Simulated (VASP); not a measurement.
# Zr3SiO8 in VASP: further runs

The runs below take Zr3SiO8 through single point, with PBEsol.

Program: VASP 6.6.1. These are calculated values, not measurements. Logs are shortened: lines on timing, memory, paths and dates and some standing lists are left out, and cuts for length are marked.

## (1) The cell of the first run

The typed cell holds 12 atoms: a = 5.006 Å, b = 5.006 Å, c = 5.015 Å, α = 90.00°, β = 90.00°, γ = 90.00°.

## (2) Single point, PBEsol

Input file INCAR:

```
SYSTEM = Zr3SiO8
ALGO = Normal
EDIFF = 1E-6
ENCUT = 600
GGA = PS
GGA_COMPAT = .False.
ISIF = 2
ISMEAR = 0
LASPH = .True.
LCHARG = .False.
LREAL = .False.
LWAVE = .False.
NBANDS = 56
NELM = 120
PREC = Accurate
SIGMA = 0.1
```

Input file KPOINTS:

```
k-points
0
Gamma
  4 4 4
  0 0 0
```

Input file POSCAR:

```
Zr3SiO8
1.0
    3.5396204133      3.5396204133      0.0000000000
   -3.5396204133      3.5396204133      0.0000000000
    0.0000000000      0.0000000000      5.0151863331
Si Zr O
1 3 8
Direct
    0.0000000000      0.5000000000      0.5000000000
    0.5000000000      0.0000000000      0.5000000000
    0.0000000000      0.0000000000      0.0000000000
    0.5000000000      0.5000000000      0.0000000000
    0.1938655817      0.3061344183      0.6934391087
    0.8061344183      0.6938655817      0.6934391087
    0.3040886307      0.8040886307      0.8042401248
    0.6959113693      0.1959113693      0.8042401248
    0.1938655817      0.6938655817      0.3065608913
    0.8061344183      0.3061344183      0.3065608913
    0.3040886307      0.1959113693      0.1957598752
    0.6959113693      0.8040886307      0.1957598752
```

Potentials or basis: VASP PAW PBE potentials, release 64 (Si, Zr_sv, O).

Run with:

```console
> cat potpaw_PBE.64/Si/POTCAR potpaw_PBE.64/Zr_sv/POTCAR potpaw_PBE.64/O/POTCAR > POTCAR
> mpirun -np 1 vasp_std > vasp.out
```

OUTCAR:

```text
SYSTEM = Zr3SiO8
   EDIFF = 1E-6
   ENCUT = 600
   GGA = PS
   ISIF = 2
   ISMEAR = 0
   LASPH = .True.
   LREAL = .False.
   NELM = 120
   PREC = Accurate

 ion  position               nearest neighbor table
   1  0.000  0.500  0.500-   5 1.68   6 1.68   9 1.68  10 1.68
   2  0.500  0.000  0.500-   7 2.06   8 2.06  11 2.06  12 2.06   9 2.37  10 2.37   5 2.37   6 2.37
                             3 3.54   4 3.54   3 3.54   4 3.54   4 3.54   4 3.54   3 3.54   3 3.54
   3  0.000  0.000  0.000-   7 2.06   8 2.06  11 2.06  12 2.06   9 2.38  10 2.38   5 2.38   6 2.38
                             4 3.54   4 3.54   4 3.54   4 3.54   2 3.54   2 3.54   2 3.54   2 3.54
   4  0.500  0.500  0.000-   7 2.06   8 2.06  11 2.06  12 2.06   9 2.38  10 2.38   5 2.38   6 2.38
                             3 3.54   3 3.54   3 3.54   3 3.54   2 3.54   2 3.54   2 3.54   2 3.54
   5  0.194  0.306  0.693-   1 1.68   2 2.37   3 2.38   4 2.38
   6  0.806  0.694  0.693-   1 1.68   2 2.37   3 2.38   4 2.38
   7  0.304  0.804  0.804-   3 2.06   4 2.06   2 2.06
   8  0.696  0.196  0.804-   3 2.06   4 2.06   2 2.06
   9  0.194  0.694  0.307-   1 1.68   2 2.37   3 2.38   4 2.38
  10  0.806  0.306  0.307-   1 1.68   2 2.37   3 2.38   4 2.38
  11  0.304  0.196  0.196-   3 2.06   4 2.06   2 2.06
  12  0.696  0.804  0.196-   3 2.06   4 2.06   2 2.06

  LATTYP: Found a simple tetragonal cell.
 ALAT       =     5.0057791941
 C/A-ratio  =     1.0018792557

  Lattice vectors:

 A1 = (   3.5396204133,   3.5396204133,   0.0000000000)
 A2 = (  -3.5396204133,   3.5396204133,   0.0000000000)
 A3 = (   0.0000000000,   0.0000000000,   5.0151863331)

Analysis of symmetry for initial positions (statically):
=====================================================================
 Subroutine PRICEL returns:
 Original cell was already a primitive cell.

 Routine SETGRP: Setting up the symmetry group for a
 simple tetragonal supercell.

 Subroutine GETGRP returns: Found  8 space group operations
 (whereof  4 operations were pure point group operations)
 out of a pool of 16 trial point group operations.

The static configuration has the point symmetry D_2 .
 The point group associated with its full space group is D_2d.

Analysis of symmetry for dynamics (positions and initial velocities):
=====================================================================
 Subroutine PRICEL returns:
 Original cell was already a primitive cell.

 Routine SETGRP: Setting up the symmetry group for a
 simple tetragonal supercell.

 Subroutine GETGRP returns: Found  8 space group operations
 (whereof  4 operations were pure point group operations)
[... 130 lines left out ...]
   EFERMI =   0.00;   METHOD = LEGACY
   ISMEAR =     0;   SIGMA  =   0.10  broadening in eV -4-tet -1-fermi 0-gaus
   EFERMI_NEDOS =   21; number of points for ismear=-14 and -15
   IALGO  =     38    algorithm
   IMIX   =      4    mixing-type and parameters
     AMIX     =   0.40;   BMIX     =  1.00
     AMIX_MAG =   1.60;   BMIX_MAG =  1.00
  volume/ion in A,a.u.               =      10.47        70.67
  Fermi-wavevector in a.u.,A,eV,Ry     =   1.453758  2.747205 28.754736  2.113413
  Thomas-Fermi vector in A             =   2.570988
   LORBIT       =      0    0 simple, 1 ext, 2 COOP (PROOUT), +10 PAW based schemes
   GGA     = PS    functional components
   LHFCALC =     F    Hartree Fock is set to
   AEXX    =    0.0000 exact exchange contribution
   IVDW    =     0    specifies the selected vdW correction
   LEPSILON=     F    determine dielectric tensor
   LRPA    =     F    only Hartree local field effects (RPA)
 non-spin polarized calculation
 Gauss-broadening in eV      SIGMA  =   0.10
  energy-cutoff  :      600.00
  volume of cell :      125.67
 maximum number of plane-waves:      4224
 NGX is ok and might be reduce to    40
   NGX = 19   NGY = 19   NGZ = 21

 number of electron      88.0000023 magnetization

 Free energy of the ion-electron system (eV)
  ---------------------------------------------------
  ext. energy  EPLUGINS =         0.00000000
  ---------------------------------------------------
  free energy    TOTEN  =      -114.63900928 eV

  energy without entropy =     -114.63900928  energy(sigma->0) =     -114.63900928

 E-fermi :   6.9980     XC(G=0): -11.9938

 val. band max:        6.4430749659   @ k =   0.0000   0.0000   0.5000
 cond. band min:      10.3643984331   @ k =   0.0000   0.0000   0.0000
 fundamental gap:      3.9213234673
 Fermi energy:         6.9980495603

 k-point     1 :       0.0000    0.0000    0.0000
  band No.  band energies     occupation
      1     -41.0128      2.00000
      2     -40.9533      2.00000
      3     -40.9474      2.00000
      4     -19.6411      2.00000
      5     -19.6405      2.00000
      6     -19.6405      2.00000
[... 1051 lines left out ...]
     55      13.3541      0.00000
     56      13.3598      0.00000

------------------------ aborting loop because EDIFF is reached ----------------------------------------

  FORCE on cell =-STRESS in cart. coord.  units (eV):
  Direction    XX          YY          ZZ          XY          YZ          ZX
  --------------------------------------------------------------------------------------
  -------------------------------------------------------------------------------------
  Total        0.2891097      0.2891097     -0.0621228     -0.0000000      0.0000000      0.0000000
  in kB        3.6858934      3.6858934     -0.7920111     -0.0000000      0.0000000      0.0000000
  external PRESSURE =       2.1932586 kB  Pullay stress =       0.0000000 kB

 VOLUME and BASIS-vectors are now :
 -----------------------------------------------------------------------------
  energy-cutoff  :      600.00
  volume of cell :      125.67
      direct lattice vectors                 reciprocal lattice vectors
     3.539620413  3.539620413  0.000000000     0.141258085  0.141258085  0.000000000
    -3.539620413  3.539620413  0.000000000    -0.141258085  0.141258085  0.000000000
     0.000000000  0.000000000  5.015186333     0.000000000  0.000000000  0.199394386

 POSITION                                       TOTAL-FORCE (eV/Angst)
 -----------------------------------------------------------------------------------
     -1.76981      1.76981      2.50759         0.000000      0.000000      0.000000
      1.76981      1.76981      2.50759         0.000000      0.000000      0.000000
      0.00000      0.00000      0.00000         0.000000      0.000000      0.000000
      0.00000      3.53962      0.00000         0.000000     -0.000000      0.000000
     -0.39739      1.76981      3.47773         0.044480      0.000000      0.029785
      0.39739      5.30943      3.47773        -0.044480      0.000000      0.029785
     -1.76981      3.92253      4.03341         0.000000     -0.021323     -0.016282
      1.76981      3.15671      4.03341         0.000000      0.021323     -0.016282
     -1.76981      3.14223      1.53746         0.000000      0.044480     -0.029785
      1.76981      3.93701      1.53746         0.000000     -0.044480     -0.029785
      0.38291      1.76981      0.98177        -0.021323      0.000000      0.016282
     -0.38291      5.30943      0.98177         0.021323      0.000000      0.016282
 -----------------------------------------------------------------------------------
    total drift:                                0.000000     -0.000000      0.000000

  FREE ENERGIE OF THE ION-ELECTRON SYSTEM (eV)
  ---------------------------------------------------
  free  energy   TOTEN  =      -114.6390092782 eV

  energy  without entropy=     -114.6390092782  energy(sigma->0) =     -114.63900928
```

OSZICAR:

```text
N       E                     dE             d eps       ncg     rms          rms(c)
DAV:   1     0.833166831370E+03    0.83317E+03   -0.54268E+04  2016   0.179E+03
DAV:   2    -0.684992313344E+02   -0.90167E+03   -0.87717E+03  2464   0.448E+02
DAV:   3    -0.130380286898E+03   -0.61881E+02   -0.61599E+02  2664   0.114E+02
DAV:   4    -0.133705411890E+03   -0.33251E+01   -0.33205E+01  3184   0.209E+01
DAV:   5    -0.133807546749E+03   -0.10213E+00   -0.10213E+00  2560   0.307E+00    0.487E+01
DAV:   6    -0.114691178195E+03    0.19116E+02   -0.87783E+01  2640   0.451E+01    0.201E+01
DAV:   7    -0.114734334397E+03   -0.43156E-01   -0.59107E+00  2816   0.996E+00    0.119E+01
DAV:   8    -0.114663501724E+03    0.70833E-01   -0.95551E-01  2360   0.518E+00    0.139E+00
DAV:   9    -0.114637618982E+03    0.25883E-01   -0.23055E-01  2696   0.232E+00    0.727E-01
DAV:  10    -0.114639168623E+03   -0.15496E-02   -0.25889E-02  2416   0.887E-01    0.492E-01
DAV:  11    -0.114639057427E+03    0.11120E-03   -0.73623E-03  2440   0.506E-01    0.146E-01
DAV:  12    -0.114639010739E+03    0.46687E-04   -0.20210E-03  2336   0.261E-01    0.688E-02
DAV:  13    -0.114639016931E+03   -0.61919E-05   -0.29834E-04  2448   0.865E-02    0.316E-02
DAV:  14    -0.114639008825E+03    0.81060E-05   -0.37988E-05  2448   0.383E-02    0.111E-02
DAV:  15    -0.114639009301E+03   -0.47622E-06   -0.19925E-05  2280   0.206E-02    0.784E-03
DAV:  16    -0.114639009278E+03    0.23289E-07   -0.16436E-06  1392   0.773E-03
   1 F= -.11463901E+03 E0= -.11463901E+03  d E =-.201198E-15
```

Wall time 4.1 min (1 thread of Oxide Virtual Turin-like, shared host); peak memory 0.27 GiB.

Results:

- Free energy: -114.6390 eV
- Pressure: 0.2 GPa
- Largest force: 0.054 eV/Å
- Band gap on the k mesh: 3.92 eV (least direct gap 3.97 eV)

Forces in eV/Å, atoms in the order of the input:
```
Si   0.000  0.000  0.000
Zr   0.000  0.000  0.000
Zr   0.000  0.000  0.000
Zr   0.000  0.000  0.000
O    0.044  0.000  0.030
O   -0.044  0.000  0.030
O    0.000 -0.021 -0.016
O    0.000  0.021 -0.016
O    0.000  0.044 -0.030
O    0.000 -0.044 -0.030
O   -0.021  0.000  0.016
O    0.021  0.000  0.016
```

Stress tensor (GPa, compression positive):
```
 0.37  0.00  0.00
 0.00  0.37  0.00
 0.00  0.00 -0.08
```

Levels at points of the mesh, in eV from the valence-band top:
| k point | band 42 | band 43 | band 44 | band 45 | band 46 | band 47 |
| --- | --- | --- | --- | --- | --- | --- |
| (0.00, 0.00, 0.00) | -0.05 | -0.04 | -0.04 | 3.92 | 3.94 | 5.25 |
| (0.50, 0.00, 0.00) | -0.95 | 0.00 | 0.00 | 4.14 | 4.21 | 4.81 |
| (0.50, 0.50, 0.00) | -0.91 | -0.38 | -0.38 | 4.16 | 4.16 | 4.83 |
| (0.00, 0.00, 0.50) | -0.96 | 0.00 | 0.00 | 4.13 | 4.22 | 4.83 |
| (0.50, 0.00, 0.50) | -0.90 | -0.38 | -0.38 | 4.15 | 4.15 | 4.84 |
| (0.50, 0.50, 0.50) | -0.54 | -0.54 | -0.53 | 4.35 | 4.36 | 4.36 |

Caveat: the PAW data sets were made with another functional, which shifts forces and pressure a little.

## (3) Single point, PBEsol

Input file INCAR:

```
SYSTEM = Zr3SiO8
  PREC = Accurate
  ENCUT = 600
  EDIFF = 1E-6
  ISMEAR = 0
  SIGMA = 0.02
  LREAL = .False.
  LASPH = .True.
  NELM = 120
  ALGO = Normal
  ISIF = 2
  LWAVE = .False.
  LCHARG = .False.
  GGA = PS
  NBANDS = 56
  GGA_COMPAT = .False.
```

Input file KPOINTS:

```
Automatic mesh
0
Gamma
  6 6 6
  0 0 0
```

Input file POSCAR:

```
Zr3SiO8
1.0
    3.5410921368      3.5410921368      0.0000000000
   -3.5410921368      3.5410921368      0.0000000000
    0.0000000000      0.0000000000      5.0081641879
Si Zr O
1 3 8
Direct
    0.0000000000      0.5000000000      0.5000000000
    0.5000000000      0.0000000000      0.5000000000
    0.0000000000      0.0000000000      0.0000000000
    0.5000000000      0.5000000000      0.0000000000
    0.1937174858      0.3062825142      0.6936985563
    0.8062825142      0.6937174858      0.6936985563
    0.3040461607      0.8040461607      0.8040530991
    0.6959538393      0.1959538393      0.8040530991
    0.1937174858      0.6937174858      0.3063014437
    0.8062825142      0.3062825142      0.3063014437
    0.3040461607      0.1959538393      0.1959469009
    0.6959538393      0.8040461607      0.1959469009
```

Potentials or basis: VASP PAW PBE potentials, release 64 (Si, Zr_sv, O).

Run with:

```console
> cat potpaw_PBE.64/Si/POTCAR potpaw_PBE.64/Zr_sv/POTCAR potpaw_PBE.64/O/POTCAR > POTCAR
> mpirun -np 1 vasp_std > vasp.out
```

Wall time 10 min (1 thread of Oxide Virtual Turin-like, shared host); peak memory 0.39 GiB.

Results (log left out):

```yaml
Free_energy: -114.6389 eV
Pressure: 0.4 GPa
Largest_force: 0.066 eV/Å
Band_gap_on_the_k_mesh: 3.94 eV (least direct gap 3.98 eV)
```

Forces in eV/Å, atoms in the order of the input:
```
Si   0.000  0.000  0.000
Zr   0.000  0.000  0.000
Zr   0.000  0.000  0.000
Zr   0.000  0.000  0.000
O    0.054  0.000  0.038
O   -0.054  0.000  0.038
O    0.000 -0.015 -0.011
O    0.000  0.015 -0.011
O    0.000  0.054 -0.038
O    0.000 -0.054 -0.038
O   -0.015  0.000  0.011
O    0.015  0.000  0.011
```

Levels at points of the mesh, in eV from the valence-band top:
```tsv
k point	band 41	band 42	band 43	band 44	band 45	band 46	band 47	band 48
(0.00, 0.00, 0.00)	-1.23	-0.05	-0.04	-0.04	3.94	3.94	5.25	5.65
(0.50, 0.00, 0.00)	-0.95	-0.95	0.00	0.00	4.14	4.22	4.82	5.61
(0.50, 0.50, 0.00)	-0.90	-0.90	-0.37	-0.37	4.16	4.16	4.84	5.28
(0.00, 0.00, 0.50)	-0.95	-0.95	0.00	0.00	4.14	4.22	4.82	5.61
(0.50, 0.00, 0.50)	-0.90	-0.90	-0.37	-0.37	4.16	4.16	4.84	5.28
(0.50, 0.50, 0.50)	-1.22	-0.54	-0.54	-0.54	4.36	4.36	4.36	5.18
```

Caveat: the PAW data sets were made with another functional, which shifts forces and pressure a little. A k mesh can miss the band edges.
